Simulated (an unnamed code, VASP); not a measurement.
# Two plane-wave programs on PtSO

The input INCAR:

```
PREC = Accurate
ENCUT = 520
EDIFF = 1E-7
ISMEAR = -1
SIGMA = 0.02
LREAL = False
LASPH = True
NELM = 60
ALGO = Normal
ISIF = 2
LWAVE = False
LCHARG = True
LDIPOL = True
IDIPOL = 3
DIPOL = 0.5 0.5 0.305
GGA = PE
LELF = True
LVHAR = True
LVACPOTAV = True
NBANDS = 18
```

File KPOINTS:

```
regular mesh
0
Gamma
  12 12 1
```

The input POSCAR:

```
PtSO
1.0
    3.3419085959      0.0000000000      0.0000000000
   -1.6709542979      2.9231195186      0.0000000000
    0.0000000000      0.0000000000     29.5033824832
Pt O S
1 1 1
Direct
    0.3831051149      0.7662102299      0.3039261605
    0.5883674049      0.1767348098      0.3508237198
    0.6951941468      0.3903882937      0.2603994256
```

Input for the unnamed code:

```yaml
crystal:
  lattice:
    - [3.3419085959, 0.0, 0.0]
    - [-1.6709542979, 2.9231195186, 0.0]
    - [0.0, 0.0, 29.5033824832]
  atoms:
    - { symbol: Pt, position: [0.3831051149, 0.7662102299, 0.3039261605] }
    - { symbol: O, position: [0.5883674049, 0.1767348098, 0.3508237198] }
    - { symbol: S, position: [0.6951941468, 0.3903882937, 0.2603994256] }
  periodic: [true, true, false]
kpoints:
  mp_grid: { grid: [12, 12, 1] }
  band_path:
    path:
      - [0.0, 0.0, 0.0]
      - [0.5, 0.0, 0.0]
      - [0.3333333333, 0.3333333333, 0.0]
      - [0.2, 0.0, 0.0]
      - [0.0, 0.140625, 0.0]
    npoints: 1
hamiltonian:
  xc: pbe
scf:
  occupations: { method: fermi_dirac, width: 0.02 }
  n_extra_bands: 4
output:
  forces: true
  stress: true
  eigenvalues: true
  write_density: true
  write_potential: true
  elf: true
  volumetric_format: npy
```

Change from the starting cell: uniaxial_y strain +1.0%.

Alike in both runs: task single point; functional PBE; k mesh 12 × 12 × 1; occupations fermi-dirac, width 0.02 eV; no spin polarisation.

```csv
,VASP,unnamed code
version,VASP 6.6.1,unnamed code
potentials or method,"VASP PAW PBE potentials, release 64 (Pt, O, S)","plane waves, PAW"
plane-wave cutoff (eV),520,420
valence electrons in the cell,22,30
```

The unnamed code gave:

* rms of the force components (eV/Å): 0.234

Q: What did VASP give for the same quantities?

A: rms of the force components (eV/Å): 0.321.

Atom by atom the forces differ by 0.103 eV/Å (rms over components). VASP's potentials hold 22 valence electrons a cell and the unnamed code's 30, so a difference there can come from the potentials and not from the codes. The unnamed code's warnings: xc potential rough in thin density.

Neither program's run includes spin-orbit coupling.

How long it took:

|  | unnamed code | VASP |
| --- | --- | --- |
| wall time | 11 s | not given |
| run on | 2 threads | 1 core |
| processor | AMD EPYC 7R13 (Zen 3) | AMD EPYC 7R13 (Zen 3) |
| launch command | `dft run input.yaml --threads 2 --pin off --max-ram 20275MiB --backend cpu --events-out ev --progress --plain --runs-dir out` | `mpirun -np 1 vasp_std > vasp.out` |

Each run was timed once on a shared host, so it is rough. A time includes anything else that the run computed. The unnamed code was a development build. These times show the scale of the cost.
